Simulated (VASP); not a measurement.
# RbH2 (Pmmn) in VASP: single point with PBE

Aim: the single point of RbH2 with PBE.

All numbers are computed with VASP 6.6.1; they aren't measurements. Logs are shortened: lines on timing, memory, paths and dates and some standing lists are left out, and cuts for length are marked.

**1. The cell of the first run**

It takes space group Pmmn (No. 59, orthorhombic). The conventional cell has a = 4.329 Å, b = 6.121 Å, c = 8.657 Å, α = 90.00°, β = 90.00°, γ = 90.00°. Rb (site symmetry mm2) has 6 H at 3.06 Å within 4.0 Å. H (site symmetry mm2) has 4 Rb at 3.06 Å within 4.0 Å. Within 4.0 Å of H (site symmetry mm2) lie 2 Rb at 3.06 Å.

**2. Single point, PBE (atoms taken out)**

INCAR reads:

```
ALGO     = Normal         # electronic algorithm
EDIFF    = 1E-6           # SCF threshold, eV
ENCUT    = 500            # plane-wave cutoff, eV
GGA      = PE             # functional
GGA_COMPAT= False        
ISIF     = 2              # what is computed and relaxed
ISMEAR   = 0              # smearing method
LASPH    = True           # aspherical terms in the spheres
LCHARG   = False          # write CHGCAR
LREAL    = False          # projectors in reciprocal space
LWAVE    = False          # write WAVECAR
NBANDS   = 20             # bands
NELM     = 120            # most SCF steps
PREC     = Accurate       # precision mode
SIGMA    = 0.1            # smearing width, eV
```

KPOINTS reads:

```
k-points
0
Gamma
  4 4 2
```

POSCAR reads:

```
RbH2
1.0
    4.3285223300      0.0000000000      0.0000000000
    0.0000000000      6.1214549900      0.0000000000
    0.0000000000      0.0000000000      8.6570446700
Rb H
2 4
Direct
    0.0000000000      0.0000000000      0.6250000000
    0.5000000000      0.5000000000      0.3750000000
    0.0000000000      0.5000000000      0.6250000000
    0.5000000000      0.0000000000      0.3750000000
    0.0000000000      0.5000000000      0.1250000000
    0.5000000000      0.0000000000      0.8750000000
```

Potentials or basis: VASP PAW PBE potentials, release 64 (Rb_sv, H).

Started as:

```
> cat potpaw_PBE.64/Rb_sv/POTCAR potpaw_PBE.64/H/POTCAR > POTCAR
> mpirun -np 1 vasp_std > vasp.out
```

OUTCAR:

```text
EDIFF = 1E-6
   ENCUT = 500
   GGA = PE
   ISIF = 2
   ISMEAR = 0
   LASPH = True
   LREAL = False
   NELM = 120
   PREC = Accurate

 ion  position               nearest neighbor table
   1  0.000  0.000  0.625-   4 3.06   6 3.06   4 3.06   6 3.06   3 3.06   3 3.06   2 4.33   2 4.33
                             2 4.33   2 4.33
   2  0.500  0.500  0.375-   3 3.06   5 3.06   3 3.06   5 3.06   4 3.06   4 3.06   1 4.33   1 4.33
                             1 4.33   1 4.33
   3  0.000  0.500  0.625-   2 3.06   2 3.06   1 3.06   1 3.06
   4  0.500  0.000  0.375-   1 3.06   1 3.06   2 3.06   2 3.06
   5  0.000  0.500  0.125-   2 3.06   2 3.06
   6  0.500  0.000  0.875-   1 3.06   1 3.06

  LATTYP: Found a simple orthorhombic cell.
 ALAT       =     4.3285223300
 B/A-ratio  =     1.4142135637
 C/A-ratio  =     2.0000000023

  Lattice vectors:

 A1 = (   4.3285223300,   0.0000000000,   0.0000000000)
 A2 = (   0.0000000000,   6.1214549900,   0.0000000000)
 A3 = (   0.0000000000,   0.0000000000,   8.6570446700)

Analysis of symmetry for initial positions (statically):
=====================================================================
 Subroutine PRICEL returns:
 Original cell was already a primitive cell.

 Routine SETGRP: Setting up the symmetry group for a
 simple orthorhombic supercell.

 Subroutine GETGRP returns: Found  8 space group operations
 (whereof  4 operations were pure point group operations)
 out of a pool of  8 trial point group operations.

The static configuration has the point symmetry C_2v.
 The point group associated with its full space group is D_2h.

Analysis of symmetry for dynamics (positions and initial velocities):
=====================================================================
 Subroutine PRICEL returns:
 Original cell was already a primitive cell.

 Routine SETGRP: Setting up the symmetry group for a
 simple orthorhombic supercell.

 Subroutine GETGRP returns: Found  8 space group operations
 (whereof  4 operations were pure point group operations)
 out of a pool of  8 trial point group operations.

The dynamic configuration has the point symmetry C_2v.
 The point group associated with its full space group is D_2h.

 Subroutine INISYM returns: Found  8 space group operations
 (whereof  4 operations are pure point group operations),
 and found     1 'primitive' translations

----------------------------------------------------------------------------------------

                                     Primitive cell

  volume of cell :     229.3845

  direct lattice vectors                    reciprocal lattice vectors
     4.328522330  0.000000000  0.000000000     0.231025723  0.000000000  0.000000000
     0.000000000  6.121454990  0.000000000     0.000000000  0.163359855  0.000000000
     0.000000000  0.000000000  8.657044670     0.000000000  0.000000000  0.115512861

  length of vectors
     4.328522330  6.121454990  8.657044670     0.231025723  0.163359855  0.115512861

  position of ions in fractional coordinates (direct lattice)
     0.000000000  0.000000000  0.625000000
     0.500000000  0.500000000  0.375000000
     0.000000000  0.500000000  0.625000000
     0.500000000  0.000000000  0.375000000
     0.000000000  0.500000000  0.125000000
     0.500000000  0.000000000  0.875000000

  ion indices of the primitive-cell ions
   primitive index   ion index
                 1           1
                 2           2
                 3           3
                 4           4
                 5           5
                 6           6

----------------------------------------------------------------------------------------

 KPOINTS: k-points

Automatic generation of k-mesh.
 Grid dimensions read from file:
 generate k-points for:    4    4    2

 Generating k-lattice:

  Cartesian coordinates                     Fractional coordinates (reciprocal lattice)
     0.057756431  0.000000000  0.000000000     0.250000000  0.000000000  0.000000000
     0.000000000  0.040839964  0.000000000     0.000000000  0.250000000  0.000000000
     0.000000000  0.000000000  0.057756431     0.000000000  0.000000000  0.500000000

  Length of vectors
     0.057756431  0.040839964  0.057756431

  Shift w.r.t. Gamma in fractional coordinates (k-lattice)
     0.000000000  0.000000000  0.000000000

 Subroutine IBZKPT returns following result:
 ===========================================

 Found     18 irreducible k-points:

 Following reciprocal coordinates:
            Coordinates               Weight
  0.000000  0.000000  0.000000      1.000000
  0.250000  0.000000  0.000000      2.000000
  0.500000  0.000000  0.000000      1.000000
  0.000000  0.250000  0.000000      2.000000
  0.250000  0.250000  0.000000      4.000000
  0.500000  0.250000  0.000000      2.000000
[... 10 lines left out ...]
  0.250000  0.500000  0.500000      2.000000
  0.500000  0.500000  0.500000      1.000000
   k-points           NKPTS =     18   k-points in BZ     NKDIM =     18   number of bands    NBANDS=     20
   number of dos      NEDOS =    301   number of ions     NIONS =      6
   total plane-waves  NPLWV =  98304
   dimension x,y,z NGX =    32 NGY =   48 NGZ =   64
   dimension x,y,z NGXF=    64 NGYF=   96 NGZF=  128
   ions per type =               2   4
   NGX,Y,Z   is equivalent  to a cutoff of  12.29, 13.04, 12.29 a.u.
   NGXF,Y,Z  is equivalent  to a cutoff of  24.58, 26.07, 24.58 a.u.
 SYSTEM =  unknown system
   PREC   = accura    normal or accurate (medium, high low for compatibility)
   ISTART =      0    job   : 0-new  1-cont  2-samecut
   ICHARG =      2    charge: 1-file 2-atom 10-const
   ISPIN  =      1    spin polarized calculation?
   LNONCOLLINEAR =      F non collinear calculations
   LSORBIT =      F    spin-orbit coupling
   LASPH  =      T    aspherical Exc in radial PAW
   ENCUT  =  500.0 eV  36.75 Ry    6.06 a.u.   7.89 11.16 15.78*2*pi/ulx,y,z
   NELM   =    120;   NELMIN=  2; NELMDL= -5     # of ELM steps
   EDIFF  = 0.1E-05   stopping-criterion for ELM
   LREAL  =      F    real-space projection
   EDIFFG = 0.1E-04   stopping-criterion for IOM
   NSW    =      0    number of steps for IOM
   IBRION =     -1    ionic relax: 0-MD 1-quasi-New 2-CG
   NFREE  =      0    steps in history (QN), initial steepest desc. (CG)
   ISIF   =      2    stress and relaxation
   ISYM   =      2    0-nonsym 1-usesym 2-fastsym
   POTIM  = 0.5000    time-step for ionic-motion
   TEBEG  =    0.0;   TEEND  =   0.0 temperature during run
   PSTRESS=    0.0 pullay stress
   NELECT =      22.0000    total number of electrons
   NUPDOWN=      -1.0000    fix difference up-down
   EMIN   =  10.00;   EMAX   =-10.00  energy-range for DOS
   EFERMI =   0.00;   METHOD = LEGACY
   ISMEAR =     0;   SIGMA  =   0.10  broadening in eV -4-tet -1-fermi 0-gaus
   EFERMI_NEDOS =   21; number of points for ismear=-14 and -15
   IALGO  =     38    algorithm
   IMIX   =      4    mixing-type and parameters
     AMIX     =   0.40;   BMIX     =  1.00
     AMIX_MAG =   1.60;   BMIX_MAG =  1.00
  volume/ion in A,a.u.               =      38.23       257.99
  Fermi-wavevector in a.u.,A,eV,Ry     =   0.749367  1.416098  7.640358  0.561550
  Thomas-Fermi vector in A             =   1.845870
   LORBIT       =      0    0 simple, 1 ext, 2 COOP (PROOUT), +10 PAW based schemes
   GGA     = PE    functional components
   LHFCALC =     F    Hartree Fock is set to
   AEXX    =    0.0000 exact exchange contribution
   IVDW    =     0    specifies the selected vdW correction
   LEPSILON=     F    determine dielectric tensor
   LRPA    =     F    only Hartree local field effects (RPA)
 non-spin polarized calculation
 Gauss-broadening in eV      SIGMA  =   0.10
  energy-cutoff  :      500.00
  volume of cell :      229.38
 maximum number of plane-waves:      5866
 NGX is ok and might be reduce to    32

 number of electron      21.9999998 magnetization

 Free energy of the ion-electron system (eV)
  ---------------------------------------------------
  ext. energy  EPLUGINS =         0.00000000
  ---------------------------------------------------
  free energy    TOTEN  =       -10.00973880 eV

  energy without entropy =       -9.92167095  energy(sigma->0) =       -9.96570488

 E-fermi :  -3.6360     XC(G=0):  -5.0803

 val. band max:       -3.6401556053   @ k =   0.5000   0.2500   0.0000
 cond. band min:      -3.6125605989   @ k =   0.2500   0.5000   0.0000
 fundamental gap:      0.0275950064
 Fermi energy:        -3.6359893303

 k-point     1 :       0.0000    0.0000    0.0000
  band No.  band energies     occupation
      1     -29.5308      2.00000
      2     -29.5101      2.00000
      3     -13.7037      2.00000
      4     -13.6358      2.00000
      5     -13.5791      2.00000
      6     -13.5645      2.00000
[... 12 lines left out ...]
     19       3.9098      0.00000
     20       4.2441      0.00000

 k-point     2 :       0.2500    0.0000    0.0000
  band No.  band energies     occupation
      1     -29.5226      2.00000
      2     -29.5080      2.00000
      3     -13.6933      2.00000
      4     -13.6656      2.00000
      5     -13.6653      2.00000
      6     -13.5759      2.00000
[... 12 lines left out ...]
     19       3.4101      0.00000
     20       4.1784      0.00000

 k-point     3 :       0.5000    0.0000    0.0000
  band No.  band energies     occupation
      1     -29.5101      2.00000
      2     -29.5101      2.00000
      3     -13.7822      2.00000
      4     -13.7822      2.00000
      5     -13.5886      2.00000
      6     -13.5886      2.00000
[... 12 lines left out ...]
     19       4.4990      0.00000
     20       4.5102      0.00000

 k-point     4 :       0.0000    0.2500    0.0000
  band No.  band energies     occupation
      1     -29.5277      2.00000
      2     -29.5131      2.00000
      3     -13.7135      2.00000
      4     -13.6629      2.00000
      5     -13.5689      2.00000
      6     -13.5450      2.00000
[... 291 lines left out ...]
 k-point    17 :       0.2500    0.5000    0.5000
  band No.  band energies     occupation
      1     -29.5152      2.00000
      2     -29.5152      2.00000
      3     -13.7168      2.00000
      4     -13.7168      2.00000
      5     -13.6177      2.00000
      6     -13.6177      2.00000
[... 12 lines left out ...]
     19       4.0167      0.00000
     20       4.0167      0.00000

 k-point    18 :       0.5000    0.5000    0.5000
  band No.  band energies     occupation
      1     -29.5100      2.00000
      2     -29.5100      2.00000
      3     -13.8059      2.00000
      4     -13.8059      2.00000
      5     -13.5629      2.00000
      6     -13.5629      2.00000
[... 12 lines left out ...]
     19       3.6365      0.00000
     20       3.6365      0.00000

------------------------ aborting loop because EDIFF is reached ----------------------------------------

  FORCE on cell =-STRESS in cart. coord.  units (eV):
  Direction    XX          YY          ZZ          XY          YZ          ZX
  --------------------------------------------------------------------------------------
  -------------------------------------------------------------------------------------
  Total       -0.2803743     -1.3207600     -2.1632144      0.0000000      0.0000000      0.0000000
  in kB       -1.9583254     -9.2250878    -15.1093633      0.0000000      0.0000000      0.0000000
  external PRESSURE =      -8.7642588 kB  Pullay stress =       0.0000000 kB

 VOLUME and BASIS-vectors are now :
 -----------------------------------------------------------------------------
  energy-cutoff  :      500.00
  volume of cell :      229.38
      direct lattice vectors                 reciprocal lattice vectors
     4.328522330  0.000000000  0.000000000     0.231025723  0.000000000  0.000000000
     0.000000000  6.121454990  0.000000000     0.000000000  0.163359855  0.000000000
     0.000000000  0.000000000  8.657044670     0.000000000  0.000000000  0.115512861

 POSITION                                       TOTAL-FORCE (eV/Angst)
 -----------------------------------------------------------------------------------
      0.00000      0.00000      5.41065         0.000000      0.000000      0.305650
      2.16426      3.06073      3.24639         0.000000      0.000000     -0.305650
      0.00000      3.06073      5.41065         0.000000      0.000000     -0.350534
      2.16426      0.00000      3.24639         0.000000      0.000000      0.350534
      0.00000      3.06073      1.08213         0.000000      0.000000      0.198497
      2.16426      0.00000      7.57491         0.000000      0.000000     -0.198497
 -----------------------------------------------------------------------------------
    total drift:                                0.000000      0.000000      0.000000

  FREE ENERGIE OF THE ION-ELECTRON SYSTEM (eV)
  ---------------------------------------------------
  free  energy   TOTEN  =       -10.0097388002 eV

  energy  without entropy=       -9.9216709539  energy(sigma->0) =       -9.96570488
```

It took 2.4 min on 1 thread of Intel Xeon 8481C, shared host; peak memory 0.29 GiB.

Results:

```yaml
Free_energy: -10.0097 eV
Pressure: -0.9 GPa
Largest_force: 0.351 eV/Å
Band_gap_on_the_k_mesh: zero (bands 11 and 12 overlap by 0.25 eV)
```

Forces in eV/Å, atoms in the order of the input:
```
Rb   0.000  0.000  0.306
Rb   0.000  0.000 -0.306
H    0.000  0.000 -0.351
H    0.000  0.000  0.351
H    0.000  0.000  0.198
H    0.000  0.000 -0.198
```

Caveat: the k points lie up to 0.36 Å⁻¹ apart; the cell differs from its parent crystal (atoms taken out).

The gap in the log of VASP goes by the Fermi energy; the results here count the filled bands.